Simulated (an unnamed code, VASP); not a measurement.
# Si in VASP and in the unnamed code

```
CELL_PARAMETERS angstrom
-1.40625 1.40625 1.40625
1.40625 -1.40625 1.40625
1.40625 1.40625 -1.40625
ATOMIC_POSITIONS crystal
Si 0.00000 0.00000 0.00000
```

Alike in both runs: task relaxation of cell and atoms; functional PBE; k mesh 18 × 18 × 18; occupations fermi-dirac, width 0.05 eV; no spin polarisation.

```csv
,VASP,unnamed code
version,VASP 6.6.1,unnamed code
potentials or method,"VASP PAW PBE potentials, release 64 (Si)","PAW with the unnamed code's default frozen-core files, scalar-relativistic"
plane-wave cutoff (eV),600,420
valence electrons in the cell,4,4
```

|  | VASP | unnamed code | unnamed code less VASP |
| --- | --- | --- | --- |
| relaxed volume (Å³/atom) | 14.65 | 14.65 | +0.006 |
| relaxed cell length with the largest relative difference (Å) | 2.670 | 2.670 | +0.0003 |

Noted on VASP's run: the volume moved by over 15 %.

How long it took:

- unnamed code: 8.2 s of wall time on 1 thread of an Arm Neoverse V1, started by `dft run input.yaml --threads 1 --pin off --max-ram 2048MiB --backend cpu --events-out ev --progress --plain --runs-dir out`.

Each run was timed once on a host shared with other jobs, which can slow it. The unnamed code's time covers its whole relaxation, of 8 steps. The unnamed code was a development build.
